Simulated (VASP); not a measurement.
# NiO (R-3m) in VASP: notebook

NiO is run at these levels: PBE+U; tasks: single point.

All numbers are computed with VASP 6.6.1; they aren't measurements. Logs are shortened: lines on timing, memory, paths and dates and some standing lists are left out, and cuts for length are marked.

### 1 The cell of the first run

The typed cell holds 2 atoms: a = 3.017 Å, b = 3.017 Å, c = 3.017 Å, α = 60.01°, β = 60.01°, γ = 60.01°.

### 2 Single point, PBE+U, collinear spin, ferromagnetic start (9.72 Å³/atom)

The input, INCAR:

```
ALGO = Normal
EDIFF = 1E-6
ENCUT = 700
GGA = PE
GGA_COMPAT = False
ISIF = 2
ISMEAR = 0
ISPIN = 2
LASPH = True
LCHARG = False
LDAU = True
LDAUJ = 0 0
LDAUL = 2 -1
LDAUPRINT = 1
LDAUTYPE = 2
LDAUU = 6.2 0
LMAXMIX = 4
LORBIT = 11
LREAL = False
LWAVE = False
MAGMOM = 1.91 0.21
NBANDS = 23
NELM = 200
PREC = Accurate
SIGMA = 0.05
```

The input, KPOINTS:

```
k-points
0
Gamma
  10 10 10
```

The input, POSCAR:

```
NiO
1.0
    1.5090321866      0.8712401392      2.4634136995
   -1.5090321866      0.8712401392      2.4634136995
    0.0000000000     -1.7424802783      2.4634136995
Ni O
1 1
Direct
    1.0000000000      0.0000000000      0.0000000000
    0.5000000000      0.5000000000      0.5000000000
```

Potentials or basis: VASP PAW PBE potentials, release 64 (Ni_sv_GW, O).

Started as:

```console
$ cat potpaw_PBE.64/Ni_sv_GW/POTCAR potpaw_PBE.64/O/POTCAR > POTCAR
$ mpirun -np 1 vasp_std > vasp.out
```

OUTCAR:

```text
EDIFF = 1E-6
   ENCUT = 700
   GGA = PE
   ISIF = 2
   ISMEAR = 0
   ISPIN = 2
   LASPH = True
   LORBIT = 11
   LREAL = False
   NELM = 200
   PREC = Accurate

 ion  position               nearest neighbor table
   1  0.000  0.000  0.000-   2 2.13   2 2.13   2 2.13   2 2.13   2 2.13   2 2.13
   2  0.500  0.500  0.500-   1 2.13   1 2.13   1 2.13   1 2.13   1 2.13   1 2.13

  LATTYP: Found a trigonal (rhomboedric) cell.
 ALAT       =     3.0173903584
 COS(alpha) =     0.4997765983

  Lattice vectors:

 A1 = (   1.5090321866,   0.8712401392,   2.4634136995)
 A2 = (  -1.5090321866,   0.8712401392,   2.4634136995)
 A3 = (   0.0000000000,  -1.7424802783,   2.4634136995)

Analysis of symmetry for initial positions (statically):
=====================================================================
 Subroutine PRICEL returns:
 Original cell was already a primitive cell.

 Routine SETGRP: Setting up the symmetry group for a
 trigonal (rhombohedral) supercell.

 Subroutine GETGRP returns: Found 12 space group operations
 (whereof 12 operations were pure point group operations)
 out of a pool of 12 trial point group operations.

The static configuration has the point symmetry D_3d.

Analysis of symmetry for dynamics (positions and initial velocities):
=====================================================================
 Subroutine PRICEL returns:
 Original cell was already a primitive cell.

 Routine SETGRP: Setting up the symmetry group for a
 trigonal (rhombohedral) supercell.

 Subroutine GETGRP returns: Found 12 space group operations
 (whereof 12 operations were pure point group operations)
 out of a pool of 12 trial point group operations.

The dynamic configuration has the point symmetry D_3d.

Analysis of structural, dynamic, and magnetic symmetry:
[... 172 lines left out ...]
  0.0000  0.3976  0.0000  0.0000  0.6507

 occupancies and eigenvectors

  o =  0.0886  v =  0.0000  0.0000  0.0000  0.0000  0.0000  0.5775 -0.0000  0.0000 -0.8164  0.0000      0.0000  0.0000  0.0000  0.0000  0.0000  0.0000  0.0000  0.0000  0.0000  0.0000
  o =  0.0886  v =  0.0000  0.0000  0.0000  0.0000  0.0000 -0.0000 -0.8164  0.0000  0.0000  0.5775      0.0000  0.0000  0.0000  0.0000  0.0000  0.0000  0.0000  0.0000  0.0000  0.0000
  o =  0.9319  v =  0.0000  0.0000  0.0000  0.0000  0.0000  0.0000  0.0000 -1.0000  0.0000  0.0000      0.0000  0.0000  0.0000  0.0000  0.0000  0.0000  0.0000  0.0000  0.0000  0.0000
  o =  0.9319  v =  0.0000  0.0000  0.0000  0.0000  0.0000  0.0000  0.5775  0.0000  0.0000  0.8164      0.0000  0.0000  0.0000  0.0000  0.0000  0.0000  0.0000  0.0000  0.0000  0.0000
  o =  0.9319  v =  0.0000  0.0000  0.0000  0.0000  0.0000  0.8164 -0.0000 -0.0000  0.5775 -0.0000      0.0000  0.0000  0.0000  0.0000  0.0000  0.0000  0.0000  0.0000  0.0000  0.0000
  o =  0.9390  v =  0.0000  0.0000 -1.0000  0.0000  0.0000  0.0000  0.0000  0.0000  0.0000  0.0000      0.0000  0.0000  0.0000  0.0000  0.0000  0.0000  0.0000  0.0000  0.0000  0.0000
  o =  0.9390  v =  0.0000  0.5775  0.0000  0.0000  0.8164  0.0000  0.0000  0.0000  0.0000  0.0000      0.0000  0.0000  0.0000  0.0000  0.0000  0.0000  0.0000  0.0000  0.0000  0.0000
  o =  0.9390  v = -0.8164  0.0000 -0.0000 -0.5775 -0.0000  0.0000  0.0000  0.0000  0.0000  0.0000      0.0000  0.0000  0.0000  0.0000  0.0000  0.0000  0.0000  0.0000  0.0000  0.0000
  o =  0.9671  v =  0.5775  0.0000 -0.0000 -0.8164 -0.0000  0.0000  0.0000  0.0000  0.0000  0.0000      0.0000  0.0000  0.0000  0.0000  0.0000  0.0000  0.0000  0.0000  0.0000  0.0000
  o =  0.9671  v =  0.0000 -0.8164  0.0000  0.0000  0.5775  0.0000  0.0000  0.0000  0.0000  0.0000      0.0000  0.0000  0.0000  0.0000  0.0000  0.0000  0.0000  0.0000  0.0000  0.0000

 number of electron      23.9999994 magnetization       2.0000182

 Free energy of the ion-electron system (eV)
  ---------------------------------------------------
  ext. energy  EPLUGINS =         0.00000000
  ---------------------------------------------------
  free energy    TOTEN  =       -10.25874665 eV

  energy without entropy =      -10.25874665  energy(sigma->0) =      -10.25874665

 E-fermi :   5.8251     XC(G=0): -12.6165

 val. band max:        5.4230928208   @ k =   0.5000   0.0000   0.0000
 cond. band min:       7.4256076607   @ k =   0.0000   0.0000   0.0000
 fundamental gap:      2.0025148399
 Fermi energy:         5.8250604084

 spin component 1

 k-point     1 :       0.0000    0.0000    0.0000
  band No.  band energies     occupation
      1     -98.5940      1.00000
      2     -58.9689      1.00000
      3     -58.9689      1.00000
      4     -58.9684      1.00000
      5     -13.1813      1.00000
      6      -0.1183      1.00000
[... 1241 lines left out ...]
     22      37.6012      0.00000
     23      37.6219      0.00000

 [... further k-points ...]
[... 5 lines left out ...]
  --------------------------------------------------------------------------------------
  -------------------------------------------------------------------------------------
  Total       -0.2781719     -0.2781719     -0.2708960      0.0000000     -0.0000000      0.0000000
  in kB      -22.9350089    -22.9350089    -22.3351127      0.0000000     -0.0000000      0.0000000
  external PRESSURE =     -22.7350435 kB  Pullay stress =       0.0000000 kB

 VOLUME and BASIS-vectors are now :
 -----------------------------------------------------------------------------
  energy-cutoff  :      700.00
  volume of cell :       19.43
      direct lattice vectors                 reciprocal lattice vectors
     1.509032187  0.871240139  2.463413700     0.331338194  0.191298196  0.135313583
    -1.509032187  0.871240139  2.463413700    -0.331338194  0.191298196  0.135313583
     0.000000000 -1.742480278  2.463413700     0.000000000 -0.382596391  0.135313583

 POSITION                                       TOTAL-FORCE (eV/Angst)
 -----------------------------------------------------------------------------------
      0.00000      0.00000      0.00000         0.000000      0.000000      0.000000
      0.00000      0.00000      3.69512        -0.000000     -0.000000     -0.000000
 -----------------------------------------------------------------------------------
    total drift:                                0.000000      0.000000      0.000000

  FREE ENERGIE OF THE ION-ELECTRON SYSTEM (eV)
  ---------------------------------------------------
  free  energy   TOTEN  =       -10.2587466477 eV

  energy  without entropy=      -10.2587466477  energy(sigma->0) =      -10.25874665

 total charge

# of ion       s       p       d       f       tot
--------------------------------------------------
    1        2.155   6.203   7.699   0.008  16.065
    2        1.544   3.465   0.000   0.000   5.009
--------------------------------------------------
tot          3.699   9.668   7.699   0.008  21.074

 magnetization (x)

# of ion       s       p       d       f       tot
--------------------------------------------------
    1        0.010   0.012   1.775   0.001   1.797
    2        0.020   0.143   0.000   0.000   0.164
--------------------------------------------------
tot          0.030   0.155   1.775   0.001   1.961
```

stdout:

```text
POSCAR found type information on POSCAR NiO
 POSCAR found :  2 types and       2 ions
 scaLAPACK will be used
 LDA part: xc-table for (Slater+PW92), standard interpolation
 POSCAR, INCAR and KPOINTS ok, starting setup
 FFT: planning ... GRIDC
 FFT: planning ... GRID_SOFT
 FFT: planning ... GRID
 WAVECAR not read
 entering main loop
```

Wall time 5.1 min (1 thread of Intel Xeon Platinum 8259CL at 2.50GHz (Skylake/Cascade Lake), shared host); peak memory 0.28 GiB.

What came out:

| Item | Value |
| --- | --- |
| Free energy | -10.2587 eV |
| Pressure | -2.3 GPa |
| Band gap on the k mesh | 2.00 eV (least direct gap 3.17 eV) |
| Net moment | 2.00 μB per cell |
| Site moments | Ni +1.80; O +0.16 μB |
| Valence electrons inside the program's atomic spheres | Ni 16.07; O 5.01 |

Eigenvalues of the final occupation matrices:
```
    site  spin  trace               eigenvalues
site 1 d     1   4.75  0.94 0.94 0.94 0.97 0.97
site 1 d     2   2.97  0.09 0.09 0.93 0.93 0.93
```

Caveat: a cell with one magnetic atom can't hold antiferromagnetic order, which such compounds often take.

### 3 Single point, PBE+U, collinear spin, ferromagnetic start

This run uses another cell than the first one, of 8.35 Å³/atom.

The input, INCAR:

```
PREC = Accurate
ENCUT = 700
EDIFF = 1E-6
ISMEAR = 0
SIGMA = 0.05
LREAL = F
LASPH = T
NELM = 200
ALGO = Normal
ISIF = 2
LWAVE = F
LCHARG = F
ISPIN = 2
MAGMOM = 2 0
LORBIT = 11
LMAXMIX = 4
LDAU = T
LDAUTYPE = 2
LDAUL = 2 -1
LDAUU = 6.2 0
LDAUJ = 0 0
LDAUPRINT = 1
GGA = PE
NBANDS = 23
GGA_COMPAT = F
```

The input, KPOINTS:

```
Automatic mesh
0
Gamma
  10 10 10
```

The input, POSCAR:

```
NiO
1.0
    1.4381403700      0.8303107300      2.3308059600
   -1.4381403700      0.8303107300      2.3308059600
    0.0000000000     -1.6606214600      2.3308059600
Ni O
1 1
Direct
    1.0000000000      0.0000000000      0.0000000000
    0.5000000000      0.5000000000      0.5000000000
```

Potentials or basis: VASP PAW PBE potentials, release 64 (Ni_sv_GW, O).

Started as:

```console
$ cat potpaw_PBE.64/Ni_sv_GW/POTCAR potpaw_PBE.64/O/POTCAR > POTCAR
$ mpirun -np 1 vasp_std > vasp.out
```

OUTCAR:

```text
PREC = Accurate
   ENCUT = 700
   EDIFF = 1E-6
   ISMEAR = 0
   LREAL = F
   LASPH = T
   NELM = 200
   ISIF = 2
   ISPIN = 2
   LORBIT = 11
   GGA = PE

 ion  position               nearest neighbor table
   1  0.000  0.000  0.000-   2 2.03   2 2.03   2 2.03   2 2.03   2 2.03   2 2.03
   2  0.500  0.500  0.500-   1 2.03   1 2.03   1 2.03   1 2.03   1 2.03   1 2.03

  LATTYP: Found a trigonal (rhomboedric) cell.
 ALAT       =     2.8618735219
 COS(alpha) =     0.4949531374

  Lattice vectors:

 A1 = (   1.4381403700,   0.8303107300,   2.3308059600)
 A2 = (  -1.4381403700,   0.8303107300,   2.3308059600)
 A3 = (   0.0000000000,  -1.6606214600,   2.3308059600)

Analysis of symmetry for initial positions (statically):
=====================================================================
 Subroutine PRICEL returns:
 Original cell was already a primitive cell.

 Routine SETGRP: Setting up the symmetry group for a
 trigonal (rhombohedral) supercell.
[... 235 lines left out ...]
      6       1.7438      1.00000
[... 1241 lines left out ...]
     22      42.1006      0.00000
     23      42.3850      0.00000

 [... further k-points ...]

------------------------ aborting loop because EDIFF is reached ----------------------------------------

  FORCE on cell =-STRESS in cart. coord.  units (eV):
  Direction    XX          YY          ZZ          XY          YZ          ZX
  --------------------------------------------------------------------------------------
  -------------------------------------------------------------------------------------
  Total        3.5814143      3.5814143      3.7181130      0.0000000     -0.0000000      0.0000000
  in kB      343.6100411    343.6100413    356.7252643      0.0000000     -0.0000000      0.0000000
  external PRESSURE =     347.9817822 kB  Pullay stress =       0.0000000 kB

 VOLUME and BASIS-vectors are now :
 -----------------------------------------------------------------------------
  energy-cutoff  :      700.00
  volume of cell :       16.70
      direct lattice vectors                 reciprocal lattice vectors
     1.438140370  0.830310730  2.330805960     0.347671208  0.200728066  0.143012048
    -1.438140370  0.830310730  2.330805960    -0.347671208  0.200728066  0.143012048
     0.000000000 -1.660621460  2.330805960     0.000000000 -0.401456131  0.143012048

 POSITION                                       TOTAL-FORCE (eV/Angst)
 -----------------------------------------------------------------------------------
      0.00000      0.00000      0.00000        -0.000000      0.000000      0.000000
      0.00000      0.00000      3.49621         0.000000      0.000000      0.000000
 -----------------------------------------------------------------------------------
    total drift:                                0.000000      0.000000      0.000000

  FREE ENERGIE OF THE ION-ELECTRON SYSTEM (eV)
  ---------------------------------------------------
  free  energy   TOTEN  =       -10.0043259501 eV

  energy  without entropy=      -10.0043259501  energy(sigma->0) =      -10.00432595

 total charge

# of ion       s       p       d       f       tot
--------------------------------------------------
    1        2.172   6.271   7.745   0.013  16.200
    2        1.545   3.557   0.000   0.000   5.102
--------------------------------------------------
tot          3.716   9.828   7.745   0.013  21.302

 magnetization (x)

# of ion       s       p       d       f       tot
--------------------------------------------------
    1        0.010   0.014   1.753   0.002   1.778
    2        0.026   0.163   0.000   0.000   0.188
--------------------------------------------------
tot          0.036   0.177   1.753   0.002   1.967
```

stdout:

```text
POSCAR found type information on POSCAR NiO
 POSCAR found :  2 types and       2 ions
 scaLAPACK will be used
 LDA part: xc-table for (Slater+PW92), standard interpolation
 POSCAR, INCAR and KPOINTS ok, starting setup
 FFT: planning ... GRIDC
 FFT: planning ... GRID_SOFT
 FFT: planning ... GRID
 WAVECAR not read
 entering main loop
```

Run time: 1.9 min. Hardware: 1 thread of Intel Xeon 6975P-C (Granite Rapids), shared host; peak memory 0.27 GiB.

Results:

| Property | Result |
| --- | --- |
| Free energy | -10.0043 eV |
| Pressure | 34.8 GPa |
| Band gap on the k mesh | 2.43 eV (least direct gap 3.32 eV) |
| Net moment | 2.00 μB per cell |
| Site moments | Ni +1.78; O +0.19 μB |
| Valence electrons inside the program's atomic spheres | Ni 16.20; O 5.10 |

Levels at points of the mesh, in eV from the valence-band top:
Spin up:
```csv
k point,band 11,band 12,band 13,band 14,band 15,band 16
"(0.00, 0.00, 0.00)",-2.24,-2.24,-2.18,2.82,18.66,19.36
"(0.50, 0.00, 0.00)",-3.04,0.00,0.00,6.46,11.64,15.12
"(0.50, 0.50, 0.00)",-3.87,-3.77,-3.70,7.22,12.08,12.37
"(0.50, 0.50, 0.50)",-3.00,-0.01,-0.01,6.38,11.76,15.02
```
Spin down:
| k point | band 9 | band 10 | band 11 | band 12 | band 13 | band 14 |
| --- | --- | --- | --- | --- | --- | --- |
| (0.00, 0.00, 0.00) | -1.87 | -1.87 | -1.81 | 2.43 | 2.43 | 3.18 |
| (0.50, 0.00, 0.00) | -2.30 | -2.27 | -2.05 | 5.22 | 5.24 | 6.64 |
| (0.50, 0.50, 0.00) | -3.36 | -2.74 | -2.74 | 3.02 | 3.70 | 7.82 |
| (0.50, 0.50, 0.50) | -2.29 | -2.29 | -2.02 | 5.25 | 5.25 | 6.57 |

Eigenvalues of the final occupation matrices:
```
    site  spin  trace               eigenvalues
site 1 d     1   4.76  0.94 0.94 0.94 0.97 0.97
site 1 d     2   3.01  0.11 0.11 0.93 0.93 0.93
```

Caveat: the cell stands under pressure; a cell with one magnetic atom can't hold antiferromagnetic order, which such compounds often take. A k mesh can miss the band edges.

### 4 Single point, PBE+U, collinear spin, antiferromagnetic start

The input, INCAR:

```
SYSTEM = NiO
ALGO = Normal
EDIFF = 1E-6
ENCUT = 520
GGA = PE
ISIF = 2
ISMEAR = 0
ISPIN = 2
LASPH = .TRUE.
LCHARG = .TRUE.
LDAU = .TRUE.
LDAUJ = 0 0
LDAUL = 2 -1
LDAUPRINT = 1
LDAUTYPE = 2
LDAUU = 6.2 0
LELF = .TRUE.
LMAXMIX = 4
LORBIT = 11
LREAL = .FALSE.
LVHAR = .TRUE.
LWAVE = .FALSE.
MAGMOM = 2 -2 0 0
NBANDS = 28
NELM = 150
PREC = Accurate
SIGMA = 0.05
```

The input, KPOINTS:

```
k-points
0
G
  8 8 6
  0 0 0
```

The input, POSCAR:

```
NiO
1.0
    1.5090321866      0.8712401392      2.4634136995
   -1.5090321866      2.6137204175      0.0000000000
   -3.0180643732     -1.7424802783      2.4634136995
Ni O
2 2
Direct
    1.0000000000      0.0000000000      0.0000000000
    1.5000000000      0.5000000000      0.5000000000
    1.0000000000      0.0000000000      0.5000000000
    1.5000000000      0.5000000000      1.0000000000
```

Potentials or basis: VASP PAW PBE potentials, release 64 (Ni, O).

Started as:

```console
$ cat potpaw_PBE.64/Ni/POTCAR potpaw_PBE.64/O/POTCAR > POTCAR
$ mpirun -np 1 vasp_std > vasp.out
```

Wall time 74 s (1 thread of Intel Xeon 6975P-C (Granite Rapids), shared host); peak memory 0.31 GiB.

It converged, with:

```
Free energy                                           : -20.2691 eV
Pressure                                              : -8.1 GPa
Band gap on the k mesh                                : 2.43 eV
Net moment                                            : 0.00 μB per cell
Site moments                                          : Ni +1.84, -1.84; O -0.06, +0.06 μB
Valence electrons inside the program's atomic spheres : Ni 8.88; O 5.00
```

Levels at points of the mesh, in eV from the valence-band top:
Spin up:
| k point | band 12 | band 13 | band 14 | band 15 | band 16 | band 17 | band 18 | band 19 | band 20 | band 21 |
| --- | --- | --- | --- | --- | --- | --- | --- | --- | --- | --- |
| (0.00, 0.00, 0.00) | -2.40 | -2.40 | -1.10 | -1.09 | -1.09 | 2.43 | 2.73 | 2.91 | 6.86 | 11.41 |
| (0.50, 0.00, 0.00) | -2.62 | -2.41 | -1.94 | -1.68 | -0.19 | 3.10 | 4.61 | 7.84 | 8.08 | 11.43 |
| (0.00, 0.50, 0.00) | -2.62 | -2.41 | -1.94 | -1.68 | -0.19 | 3.10 | 4.61 | 7.84 | 8.08 | 11.43 |
| (0.50, 0.50, 0.00) | -3.25 | -2.45 | -2.39 | -2.39 | -2.33 | 3.03 | 3.18 | 6.59 | 7.12 | 11.42 |
| (0.00, 0.00, 0.50) | -2.55 | -1.43 | -1.43 | -1.37 | -1.37 | 2.73 | 3.06 | 6.02 | 6.84 | 12.82 |
| (0.50, 0.00, 0.50) | -2.60 | -2.09 | -1.96 | 0.00 | 0.00 | 4.61 | 4.62 | 6.55 | 6.61 | 10.51 |
| (0.00, 0.50, 0.50) | -2.60 | -2.09 | -1.96 | 0.00 | 0.00 | 4.61 | 4.62 | 6.55 | 6.61 | 10.51 |
| (0.50, 0.50, 0.50) | -2.91 | -2.91 | -2.59 | -2.59 | -1.90 | 3.20 | 3.69 | 8.86 | 9.53 | 11.19 |
Spin down:
```csv
k point,band 12,band 13,band 14,band 15,band 16,band 17,band 18,band 19,band 20,band 21
"(0.00, 0.00, 0.00)",-2.40,-2.40,-1.10,-1.09,-1.09,2.43,2.73,2.91,6.86,11.41
"(0.50, 0.00, 0.00)",-2.62,-2.41,-1.94,-1.68,-0.19,3.10,4.61,7.84,8.08,11.43
"(0.00, 0.50, 0.00)",-2.62,-2.41,-1.94,-1.68,-0.19,3.10,4.61,7.84,8.08,11.43
"(0.50, 0.50, 0.00)",-3.25,-2.45,-2.39,-2.39,-2.33,3.03,3.18,6.59,7.12,11.42
"(0.00, 0.00, 0.50)",-2.55,-1.43,-1.43,-1.37,-1.37,2.73,3.06,6.02,6.84,12.82
"(0.50, 0.00, 0.50)",-2.60,-2.09,-1.96,0.00,0.00,4.61,4.62,6.55,6.61,10.51
"(0.00, 0.50, 0.50)",-2.60,-2.09,-1.96,0.00,0.00,4.61,4.62,6.55,6.61,10.51
"(0.50, 0.50, 0.50)",-2.91,-2.91,-2.59,-2.59,-1.90,3.20,3.69,8.86,9.53,11.19
```

Eigenvalues of the final occupation matrices:
| site | spin | trace | eigenvalues |
| --- | --- | --- | --- |
| site 1 d | 1 | 5.00 | 0.98 0.98 0.98 1.03 1.03 |
| site 1 d | 2 | 3.19 | 0.12 0.13 0.98 0.98 0.98 |
| site 2 d | 1 | 3.19 | 0.12 0.13 0.98 0.98 0.98 |
| site 2 d | 2 | 5.00 | 0.98 0.98 0.98 1.03 1.03 |

Caveat: the cell stands under tension. The state reached can hang on the start; a lower one may exist.

### 5 Overview

| potentials or basis | spin | cell | k mesh | cutoff (eV) | gap on the mesh (eV) | pressure (GPa) | moment (μB) |
| --- | --- | --- | --- | --- | --- | --- | --- |
| VASP PAW PBE potentials, release 64 (Ni_sv_GW, O) | collinear, ferromagnetic start | a = 3.017 Å, angles 60.0°, 2 atoms, atomic positions A | 10 × 10 × 10 | 700 | 2.00 | -2.3 | 2.00 |
| VASP PAW PBE potentials, release 64 (Ni_sv_GW, O) | collinear, ferromagnetic start | a = 2.862 Å, angles 60.3°, 2 atoms, atomic positions A | 10 × 10 × 10 | 700 | 2.43 | 34.8 | 2.00 |
| VASP PAW PBE potentials, release 64 (Ni, O) | collinear, antiferromagnetic start | a = 3.017, b = 3.018, c = 4.268 Å, 4 atoms, atomic positions B | 8 × 8 × 6 | 520 | 2.43 | -8.1 | 0.00 |

Alike in all rows: task single point; level PBE+U; Ni d U = 6.2 eV; smearing gaussian 0.05 eV.

Caveats: a cell with one magnetic atom can't hold antiferromagnetic order, which such compounds often take (at least some runs); the cell stands under pressure (at least some runs); the cell stands under tension (at least some runs).

Absolute energies hang on the potentials; compare differences alone.
